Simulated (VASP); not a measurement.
# MoW2C4 (P4/mmm) in VASP: further runs

The runs below take MoW2C4 through single point, with PBE.

All numbers are computed with VASP 6.6.1; they aren't measurements. Logs are shortened: lines on timing, memory, paths and dates and some standing lists are left out, and cuts for length are marked.

## Step 1: The cell of the first run

The structure is tetragonal, space group P4/mmm (No. 123). Conventional cell: a = 4.600 Å, b = 4.600 Å, c = 3.257 Å, α = 90.00°, β = 90.00°, γ = 90.00°. Mo (site symmetry 4/mmm) has 4 C at 2.17 Å and 8 W at 2.82 Å within 2.9 Å. Within 3.1 Å of W (site symmetry mmm) lie 8 C at 2.37 Å and 4 Mo at 2.82 Å. Within 2.0 Å of C (site symmetry m2m) lie 2 C at 1.53 Å.

The cell was built from a structure type or drawn by symmetry, and may not be a known phase.

## Step 2: Single point, PBE

The input, INCAR:

```
SYSTEM = MoW2C4
ALGO = Normal ; EDIFF = 1E-6
ENCUT = 600 ; GGA = PE
GGA_COMPAT = .False. ; ISIF = 2
ISMEAR = 0 ; LASPH = .True.
LCHARG = .False. ; LREAL = .False.
LWAVE = .False. ; NBANDS = 38
NELM = 120 ; PREC = Accurate
SIGMA = 0.2
```

The input, KPOINTS:

```
k-points
0
Gamma
  3 3 5
  0 0 0
```

The input, POSCAR:

```
MoW2C4
1.0
    4.6004112256      0.0000000000      0.0000000000
    0.0000000000      4.6004112256      0.0000000000
    0.0000000000      0.0000000000      3.2569081157
Mo W C
1 2 4
Direct
    0.0000000000      0.0000000000      0.0000000000
    0.0000000000      0.5000000000      0.5000000000
    0.5000000000      0.0000000000      0.5000000000
    0.3336581903      0.3336581903      0.0000000000
    0.6663418097      0.3336581903      0.0000000000
    0.6663418097      0.6663418097      0.0000000000
    0.3336581903      0.6663418097      0.0000000000
```

Potentials or basis: VASP PAW PBE potentials, release 64 (Mo_sv, W_sv, C).

Run with:

```console
$ cat potpaw_PBE.64/Mo_sv/POTCAR potpaw_PBE.64/W_sv/POTCAR potpaw_PBE.64/C/POTCAR > POTCAR
$ mpirun -np 1 vasp_std > vasp.out
```

OUTCAR:

```text
SYSTEM = MoW2C4
   EDIFF = 1E-6
   ENCUT = 600
   GGA = PE
   ISIF = 2
   ISMEAR = 0
   LASPH = .True.
   LREAL = .False.
   NELM = 120
   PREC = Accurate

 ion  position               nearest neighbor table
   1  0.000  0.000  0.000-   4 2.17   5 2.17   6 2.17   7 2.17   2 2.82   3 2.82   2 2.82   3 2.82
                             2 2.82   2 2.82   3 2.82   3 2.82
   2  0.000  0.500  0.500-   4 2.37   5 2.37   6 2.37   7 2.37   4 2.37   5 2.37   6 2.37   7 2.37
                             1 2.82   1 2.82   1 2.82   1 2.82   3 3.25   3 3.25   3 3.25   3 3.25
   3  0.500  0.000  0.500-   4 2.37   5 2.37   6 2.37   7 2.37   4 2.37   5 2.37   6 2.37   7 2.37
                             1 2.82   1 2.82   1 2.82   1 2.82   2 3.25   2 3.25   2 3.25   2 3.25
   4  0.334  0.334  0.000-   5 1.53   7 1.53   1 2.17   2 2.37   3 2.37   2 2.37   3 2.37
   5  0.666  0.334  0.000-   4 1.53   6 1.53   1 2.17   2 2.37   3 2.37   2 2.37   3 2.37
   6  0.666  0.666  0.000-   5 1.53   7 1.53   1 2.17   2 2.37   3 2.37   2 2.37   3 2.37
   7  0.334  0.666  0.000-   4 1.53   6 1.53   1 2.17   2 2.37   3 2.37   2 2.37   3 2.37

  LATTYP: Found a simple tetragonal cell.
 ALAT       =     4.6004112256
 C/A-ratio  =     0.7079602140

  Lattice vectors:

 A1 = (   4.6004112256,   0.0000000000,   0.0000000000)
 A2 = (   0.0000000000,   4.6004112256,   0.0000000000)
 A3 = (   0.0000000000,   0.0000000000,   3.2569081157)

Analysis of symmetry for initial positions (statically):
=====================================================================
 Subroutine PRICEL returns:
 Original cell was already a primitive cell.

 Routine SETGRP: Setting up the symmetry group for a
 simple tetragonal supercell.

 Subroutine GETGRP returns: Found 16 space group operations
 (whereof 16 operations were pure point group operations)
 out of a pool of 16 trial point group operations.

The static configuration has the point symmetry D_4h.

Analysis of symmetry for dynamics (positions and initial velocities):
=====================================================================
 Subroutine PRICEL returns:
 Original cell was already a primitive cell.

 Routine SETGRP: Setting up the symmetry group for a
 simple tetragonal supercell.

 Subroutine GETGRP returns: Found 16 space group operations
 (whereof 16 operations were pure point group operations)
 out of a pool of 16 trial point group operations.

The dynamic configuration has the point symmetry D_4h.

 Subroutine INISYM returns: Found 16 space group operations
 (whereof 16 operations are pure point group operations),
 and found     1 'primitive' translations

----------------------------------------------------------------------------------------

                                     Primitive cell

  volume of cell :      68.9285

  direct lattice vectors                    reciprocal lattice vectors
     4.600411226  0.000000000  0.000000000     0.217371872  0.000000000  0.000000000
     0.000000000  4.600411226  0.000000000     0.000000000  0.217371872  0.000000000
     0.000000000  0.000000000  3.256908116     0.000000000  0.000000000  0.307039672

  length of vectors
     4.600411226  4.600411226  3.256908116     0.217371872  0.217371872  0.307039672

  position of ions in fractional coordinates (direct lattice)
     0.000000000  0.000000000  0.000000000
     0.000000000  0.500000000  0.500000000
     0.500000000  0.000000000  0.500000000
     0.333658190  0.333658190  0.000000000
     0.666341810  0.333658190  0.000000000
     0.666341810  0.666341810  0.000000000
     0.333658190  0.666341810  0.000000000

  ion indices of the primitive-cell ions
   primitive index   ion index
                 1           1
                 2           2
                 3           3
                 4           4
                 5           5
                 6           6
                 7           7

----------------------------------------------------------------------------------------

 KPOINTS: k-points

Automatic generation of k-mesh.
 Grid dimensions read from file:
 generate k-points for:    3    3    5

 Generating k-lattice:

  Cartesian coordinates                     Fractional coordinates (reciprocal lattice)
     0.072457291  0.000000000  0.000000000     0.333333333  0.000000000  0.000000000
     0.000000000  0.072457291  0.000000000     0.000000000  0.333333333  0.000000000
     0.000000000  0.000000000  0.061407934     0.000000000  0.000000000  0.200000000

  Length of vectors
     0.072457291  0.072457291  0.061407934

  Shift w.r.t. Gamma in fractional coordinates (k-lattice)
     0.000000000  0.000000000  0.000000000

 Subroutine IBZKPT returns following result:
 ===========================================

 Found      9 irreducible k-points:

 Following reciprocal coordinates:
            Coordinates               Weight
  0.000000  0.000000  0.000000      1.000000
  0.333333  0.000000  0.000000      4.000000
  0.333333  0.333333  0.000000      4.000000
  0.000000  0.000000  0.200000      2.000000
  0.333333  0.000000  0.200000      8.000000
  0.333333  0.333333  0.200000      8.000000
  0.000000  0.000000  0.400000      2.000000
  0.333333  0.000000  0.400000      8.000000
  0.333333  0.333333  0.400000      8.000000
   k-points           NKPTS =      9   k-points in BZ     NKDIM =      9   number of bands    NBANDS=     38
   number of dos      NEDOS =    301   number of ions     NIONS =      7
   total plane-waves  NPLWV =  44800
   dimension x,y,z NGX =    40 NGY =   40 NGZ =   28
   dimension x,y,z NGXF=    80 NGYF=   80 NGZF=   56
   ions per type =               1   2   4
   NGX,Y,Z   is equivalent  to a cutoff of  14.45, 14.45, 14.29 a.u.
   NGXF,Y,Z  is equivalent  to a cutoff of  28.91, 28.91, 28.58 a.u.
 SYSTEM =  MoW2C4
   PREC   = accura    normal or accurate (medium, high low for compatibility)
   ISTART =      0    job   : 0-new  1-cont  2-samecut
   ICHARG =      2    charge: 1-file 2-atom 10-const
   ISPIN  =      1    spin polarized calculation?
   LNONCOLLINEAR =      F non collinear calculations
   LSORBIT =      F    spin-orbit coupling
   LASPH  =      T    aspherical Exc in radial PAW
   ENCUT  =  600.0 eV  44.10 Ry    6.64 a.u.   9.19  9.19  6.50*2*pi/ulx,y,z
   NELM   =    120;   NELMIN=  2; NELMDL= -5     # of ELM steps
   EDIFF  = 0.1E-05   stopping-criterion for ELM
   LREAL  =      F    real-space projection
   EDIFFG = 0.1E-04   stopping-criterion for IOM
   NSW    =      0    number of steps for IOM
   IBRION =     -1    ionic relax: 0-MD 1-quasi-New 2-CG
   NFREE  =      0    steps in history (QN), initial steepest desc. (CG)
   ISIF   =      2    stress and relaxation
   ISYM   =      2    0-nonsym 1-usesym 2-fastsym
   POTIM  = 0.5000    time-step for ionic-motion
   TEBEG  =    0.0;   TEEND  =   0.0 temperature during run
   PSTRESS=    0.0 pullay stress
   NELECT =      58.0000    total number of electrons
   NUPDOWN=      -1.0000    fix difference up-down
   EMIN   =  10.00;   EMAX   =-10.00  energy-range for DOS
   EFERMI =   0.00;   METHOD = LEGACY
   ISMEAR =     0;   SIGMA  =   0.20  broadening in eV -4-tet -1-fermi 0-gaus
   EFERMI_NEDOS =   21; number of points for ismear=-14 and -15
   IALGO  =     38    algorithm
   IMIX   =      4    mixing-type and parameters
     AMIX     =   0.40;   BMIX     =  1.00
     AMIX_MAG =   1.60;   BMIX_MAG =  1.00
  volume/ion in A,a.u.               =       9.85        66.45
  Fermi-wavevector in a.u.,A,eV,Ry     =   1.545555  2.920676 32.500798  2.388741
  Thomas-Fermi vector in A             =   2.650917
   LORBIT       =      0    0 simple, 1 ext, 2 COOP (PROOUT), +10 PAW based schemes
   GGA     = PE    functional components
   LHFCALC =     F    Hartree Fock is set to
   AEXX    =    0.0000 exact exchange contribution
   IVDW    =     0    specifies the selected vdW correction
   LEPSILON=     F    determine dielectric tensor
   LRPA    =     F    only Hartree local field effects (RPA)
 non-spin polarized calculation
 Gauss-broadening in eV      SIGMA  =   0.20
  energy-cutoff  :      600.00
  volume of cell :       68.93
 maximum number of plane-waves:      2321
 NGX is ok and might be reduce to    40
   NGX = 19   NGY = 19   NGZ = 13

 number of electron      57.9999998 magnetization

 Free energy of the ion-electron system (eV)
  ---------------------------------------------------
  ext. energy  EPLUGINS =         0.00000000
  ---------------------------------------------------
  free energy    TOTEN  =       -68.22514837 eV

  energy without entropy =      -68.14642848  energy(sigma->0) =      -68.18578843

 E-fermi :  12.4530     XC(G=0): -13.5838

 val. band max:       12.4081921723   @ k =   0.3333   0.3333   0.0000
 cond. band min:      12.5424425218   @ k =   0.3333   0.0000   0.2000
 fundamental gap:      0.1342503496
 Fermi energy:        12.4530422641

 k-point     1 :       0.0000    0.0000    0.0000
  band No.  band energies     occupation
      1     -62.9375      2.00000
      2     -62.9254      2.00000
      3     -48.9204      2.00000
      4     -27.2472      2.00000
      5     -27.2472      2.00000
      6     -27.2293      2.00000
[... 30 lines left out ...]
     37      17.1032      0.00000
     38      18.0124      0.00000

 k-point     2 :       0.3333    0.0000    0.0000
  band No.  band energies     occupation
      1     -62.9344      2.00000
      2     -62.9284      2.00000
      3     -48.9210      2.00000
      4     -27.2162      2.00000
      5     -27.2145      2.00000
      6     -27.2142      2.00000
[... 30 lines left out ...]
     37      16.4260      0.00000
     38      17.0725      0.00000

 k-point     3 :       0.3333    0.3333    0.0000
  band No.  band energies     occupation
      1     -62.9329      2.00000
      2     -62.9298      2.00000
      3     -48.9216      2.00000
      4     -27.2822      2.00000
      5     -27.2053      2.00000
      6     -27.1922      2.00000
[... 30 lines left out ...]
     37      15.2986      0.00000
     38      16.5701      0.00000

 k-point     4 :       0.0000    0.0000    0.2000
  band No.  band energies     occupation
      1     -62.9352      2.00000
      2     -62.9232      2.00000
      3     -48.9162      2.00000
      4     -27.2957      2.00000
      5     -27.2451      2.00000
      6     -27.2316      2.00000
[... 30 lines left out ...]
     37      16.9253      0.00000
     38      16.9253      0.00000

 k-point     5 :       0.3333    0.0000    0.2000
  band No.  band energies     occupation
      1     -62.9322      2.00000
      2     -62.9262      2.00000
      3     -48.9165      2.00000
      4     -27.2872      2.00000
      5     -27.2604      2.00000
      6     -27.2039      2.00000
[... 30 lines left out ...]
     37      16.3813      0.00000
     38      16.6833      0.00000

 k-point     6 :       0.3333    0.3333    0.2000
  band No.  band energies     occupation
      1     -62.9307      2.00000
      2     -62.9276      2.00000
      3     -48.9168      2.00000
      4     -27.2845      2.00000
      5     -27.2698      2.00000
      6     -27.2689      2.00000
[... 30 lines left out ...]
     37      15.7027      0.00000
     38      16.0437      0.00000

 k-point     7 :       0.0000    0.0000    0.4000
  band No.  band energies     occupation
      1     -62.9315      2.00000
      2     -62.9196      2.00000
      3     -48.9093      2.00000
      4     -27.4014      2.00000
      5     -27.3536      2.00000
      6     -27.2071      2.00000
[... 30 lines left out ...]
     37      15.9372      0.00000
     38      16.4249      0.00000

 k-point     8 :       0.3333    0.0000    0.4000
  band No.  band energies     occupation
      1     -62.9286      2.00000
      2     -62.9226      2.00000
      3     -48.9092      2.00000
      4     -27.4039      2.00000
      5     -27.3716      2.00000
      6     -27.1861      2.00000
[... 30 lines left out ...]
     37      16.3124      0.00000
     38      17.3988      0.00000

 k-point     9 :       0.3333    0.3333    0.4000
  band No.  band energies     occupation
      1     -62.9270      2.00000
      2     -62.9240      2.00000
      3     -48.9091      2.00000
      4     -27.4039      2.00000
      5     -27.3918      2.00000
      6     -27.2513      2.00000
[... 30 lines left out ...]
     37      16.4742      0.00000
     38      16.8330      0.00000

------------------------ aborting loop because EDIFF is reached ----------------------------------------

  FORCE on cell =-STRESS in cart. coord.  units (eV):
  Direction    XX          YY          ZZ          XY          YZ          ZX
  --------------------------------------------------------------------------------------
  -------------------------------------------------------------------------------------
  Total        0.2331470      0.2331470      0.1714688      0.0000000      0.0000000     -0.0000000
  in kB        5.4192809      5.4192809      3.9856294      0.0000000      0.0000000     -0.0000000
  external PRESSURE =       4.9413971 kB  Pullay stress =       0.0000000 kB

 VOLUME and BASIS-vectors are now :
 -----------------------------------------------------------------------------
  energy-cutoff  :      600.00
  volume of cell :       68.93
      direct lattice vectors                 reciprocal lattice vectors
     4.600411226  0.000000000  0.000000000     0.217371872  0.000000000  0.000000000
     0.000000000  4.600411226  0.000000000     0.000000000  0.217371872  0.000000000
     0.000000000  0.000000000  3.256908116     0.000000000  0.000000000  0.307039672

 POSITION                                       TOTAL-FORCE (eV/Angst)
 -----------------------------------------------------------------------------------
      0.00000      0.00000      0.00000        -0.000000     -0.000000      0.000000
      0.00000      2.30021      1.62845        -0.000000     -0.000000      0.000000
      2.30021      0.00000      1.62845        -0.000000     -0.000000      0.000000
      1.53496      1.53496      0.00000        -0.038278     -0.038278      0.000000
      3.06545      1.53496      0.00000         0.038278     -0.038278     -0.000000
      3.06545      3.06545      0.00000         0.038278      0.038278      0.000000
      1.53496      3.06545      0.00000        -0.038278      0.038278      0.000000
 -----------------------------------------------------------------------------------
    total drift:                               -0.000000     -0.000000     -0.000000

  FREE ENERGIE OF THE ION-ELECTRON SYSTEM (eV)
  ---------------------------------------------------
  free  energy   TOTEN  =       -68.2251483721 eV

  energy  without entropy=      -68.1464284817  energy(sigma->0) =      -68.18578843
```

It took 26 s on 1 thread of Intel Xeon Platinum 8559C (Emerald Rapids), shared host; peak memory 0.2 GiB.

What came out:

```
Free energy            : -68.2251 eV
Pressure               : 0.5 GPa
Largest force          : 0.054 eV/Å
Band gap on the k mesh : zero (bands 29 and 30 overlap by 0.85 eV)
```

Forces on the atoms (eV/Å):
```
Mo   0.000  0.000  0.000
W    0.000  0.000  0.000
W    0.000  0.000  0.000
C   -0.038 -0.038  0.000
C    0.038 -0.038  0.000
C    0.038  0.038  0.000
C   -0.038  0.038  0.000
```

Levels at points of the mesh, in eV from the Fermi level:
| k point | band 27 | band 28 | band 29 | band 30 | band 31 | band 32 |
| --- | --- | --- | --- | --- | --- | --- |
| (0.00, 0.00, 0.00) | -2.09 | -2.09 | -0.41 | 0.55 | 0.66 | 0.99 |

Caveat: the k points lie up to 0.46 Å⁻¹ apart, too coarse for converged energies and pressures of a metal; spin-orbit coupling is left out, which moves the levels of the heavy elements.

## Step 3: Single point, PBE

This run uses another cell than the first one, of 11.28 Å³/atom.

The input, INCAR:

```
PREC = Accurate
ENCUT = 520
EDIFF = 1E-7
ISMEAR = 0
SIGMA = 0.2
LREAL = False
LASPH = True
NELM = 60
ALGO = Normal
ISIF = 2
LWAVE = False
LCHARG = False
GGA = PE
NBANDS = 38
```

The input, KPOINTS:

```
Automatic mesh
0
Gamma
  4 4 4
```

The input, POSCAR:

```
MoW2C4
1.0
    4.2958324860      0.0000000000      0.0000000000
    0.0000000000      4.2958324860      0.0000000000
    0.0000000000      0.0000000000      4.2792115445
Mo W C
1 2 4
Direct
    0.5000000000      0.5000000000      0.0000000000
    0.0000000000      0.5000000000      0.5000000000
    0.5000000000      0.0000000000      0.5000000000
    0.0000000000      0.5000000000      0.0000000000
    0.5000000000      0.0000000000      0.0000000000
    0.0000000000      0.0000000000      0.5000000000
    0.5000000000      0.5000000000      0.5000000000
```

Potentials or basis: VASP PAW PBE potentials, release 64 (Mo_sv, W_sv, C).

Run with:

```console
$ cat potpaw_PBE.64/Mo_sv/POTCAR potpaw_PBE.64/W_sv/POTCAR potpaw_PBE.64/C/POTCAR > POTCAR
$ mpirun -np 1 vasp_std > vasp.out
```

Wall time 90 s (1 thread of Intel Xeon 8259CL, shared host); peak memory 0.21 GiB.

The run converged. Its results:

```yaml
Free_energy: -69.7140 eV
Pressure: 0.4 GPa
Band_gap_on_the_k_mesh: zero (bands 29 and 30 overlap by 2.34 eV)
```

Levels at points of the mesh, in eV from the Fermi level:
| k point | band 27 | band 28 | band 29 | band 30 | band 31 | band 32 |
| --- | --- | --- | --- | --- | --- | --- |
| (0.00, 0.00, 0.00) | -0.60 | -0.60 | -0.33 | -0.04 | -0.04 | 0.12 |
| (0.50, 0.00, 0.00) | -0.86 | -0.82 | -0.75 | -0.72 | 0.36 | 1.79 |
| (0.50, 0.50, 0.00) | -3.66 | 0.37 | 1.06 | 1.43 | 2.07 | 2.07 |
| (0.00, 0.00, 0.50) | -1.01 | -0.96 | -0.96 | -0.82 | 0.69 | 1.48 |
| (0.50, 0.00, 0.50) | -3.56 | 0.08 | 0.75 | 1.44 | 1.73 | 2.25 |
| (0.50, 0.50, 0.50) | -0.93 | -0.86 | 1.52 | 1.52 | 1.92 | 2.77 |

Caveat: the k points lie up to 0.37 Å⁻¹ apart, too coarse for converged energies and pressures of a metal; spin-orbit coupling is left out, which moves the levels of the heavy elements.
